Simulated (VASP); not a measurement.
Crystal: HgH3Pb.

```
CELL_PARAMETERS angstrom
3.97749 0.00000 0.00000
0.00000 3.97749 0.00000
0.00000 0.00000 4.02734
ATOMIC_POSITIONS crystal
Hg 0.50000 0.50000 0.51500
H 0.50000 0.50000 0.97500
H 0.00000 0.50000 0.48500
H 0.50000 0.00000 0.48500
Pb 0.00000 0.00000 0.00000
```

```yaml
Program: VASP 6.6.1
Task: relaxation of cell and atoms
Functional: PBE
Potentials_or_basis: VASP PAW PBE potentials, release 64 (Hg, H, Pb_d)
Cutoff: 500 eV
k_mesh: 4 × 4 × 4
Occupations: gaussian, width 0.1 eV
Spin: no spin polarisation
```

At the start: pressure 6.6 GPa; volume 12.74 Å³/atom.

Q: Where does the relaxation end?

A: Over 18 steps the energy falls by 72.6 meV/atom and the volume is 14.89 Å³/atom (+16.9 %); space group P4mm (No. 99, to 0.1 Å) before and after.

The path:
```csv
step,energy change (eV),largest force (eV/Å),pressure (GPa),volume (Å³)
1,0.0000,0.3156,6.57,63.71
2,-0.1325,0.2624,1.28,68.65
3,-0.1431,0.2491,-0.57,71.04
4,-0.1433,0.2504,-0.38,70.77
5,-0.1599,0.2421,-0.35,70.79
6,-0.2128,0.2206,-0.18,70.78
7,-0.2853,0.2473,0.69,70.63
8,-0.2839,0.2857,2.88,69.72
9,-0.3034,0.2736,2.34,70.02
10,-0.3171,0.2587,1.50,70.38
11,-0.3353,0.2471,0.39,72.11
12,-0.3410,0.2323,-0.45,73.61
13,-0.3501,0.1887,-0.28,73.76
14,-0.3534,0.2062,-0.07,73.91
15,-0.3591,0.1451,0.16,73.89
16,-0.3611,0.1218,0.39,73.87
17,-0.3627,0.0435,-0.19,74.67
18,-0.3629,0.0236,-0.05,74.47
```

Final structure:
```
Hg H Pb
1.0
     3.91205    0.00000    0.00000
     0.00000    3.91205    0.00000
     0.00000    0.00000    4.86578
Hg H Pb
1 3 1
Direct
  0.50000 0.50000 0.54934
  0.50000 0.50000 0.92835
  0.00000 0.50000 0.44711
  0.50000 0.00000 0.44711
  0.00000 0.00000 0.08810
```

Caveat: the k points lie up to 0.40 Å⁻¹ apart in the final cell; the volume moved by over 15 % at a fixed basis, so the end points are rough; the highest band is partly filled, so the run has too few bands.

The PBE cell relaxation behind this (5 atoms in its input) took 7.1 min of wall time on one MPI rank of Intel Xeon 8481C. The command was `mpirun -np 1 vasp_std > vasp.out`. The host was shared with other jobs.
